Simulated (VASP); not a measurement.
Here is a VASP 6.6.1 calculation.

Contents of INCAR:

```
ALGO = Normal
EDIFF = 1E-6
ENCUT = 520
GGA = CA
ISIF = 2
ISMEAR = 0
LASPH = True
LCHARG = True
LELF = True
LREAL = False
LVHAR = True
LWAVE = False
NBANDS = 31
NELM = 60
PREC = Accurate
SIGMA = 0.1
```

File KPOINTS:

```
k-points
0
Gamma
  4 4 6
```

Contents of POSCAR:

```
FeB4
1.0
    4.5786000000      0.0000000000      0.0000000000
    0.0000000000      5.2981000000      0.0000000000
    0.0000000000      0.0000000000      2.9991000000
Fe B
2 8
Direct
    0.0000000000      0.0000000000      0.0000000000
    0.5000000000      0.5000000000      0.5000000000
    0.2487000000      0.3123000000      0.0000000000
    0.7513000000      0.6877000000      0.0000000000
    0.7487000000      0.1877000000      0.5000000000
    0.2513000000      0.8123000000      0.5000000000
    0.3411000000      0.1263000000      0.5000000000
    0.6589000000      0.8737000000      0.5000000000
    0.8411000000      0.3737000000      0.0000000000
    0.1589000000      0.6263000000      0.0000000000
```

Potentials or basis: VASP PAW LDA potentials, release 64 (Fe, B).

Run with:

```bash
$ cat potpaw_LDA.64/Fe/POTCAR potpaw_LDA.64/B/POTCAR > POTCAR
$ mpirun -np 1 vasp_std > vasp.out
```

**Question.** What does it give for the largest force?

**Answer.** 0.059 eV/Å.

**Question.** Predict the pressure.

**Answer.** -15.1 GPa.

**Question.** What does it give for the band gap on the k mesh?

**Answer.** Zero (bands 20 and 21 overlap by 0.87 eV).

Stress tensor (GPa, compression positive):
```
-16.64   0.00   0.00
  0.00 -16.78   0.00
  0.00   0.00 -12.02
```

Caveat: the cell stands under tension; the run has no spin polarisation. Spin polarisation is off, so any magnetic state and its effect on volume and gap are missing.

Run time: the LDA single point behind this (10 atoms in its input) took 39 s of wall time on one MPI rank of Intel Xeon 6975P-C (Granite Rapids). The host was shared, so the time is rough.
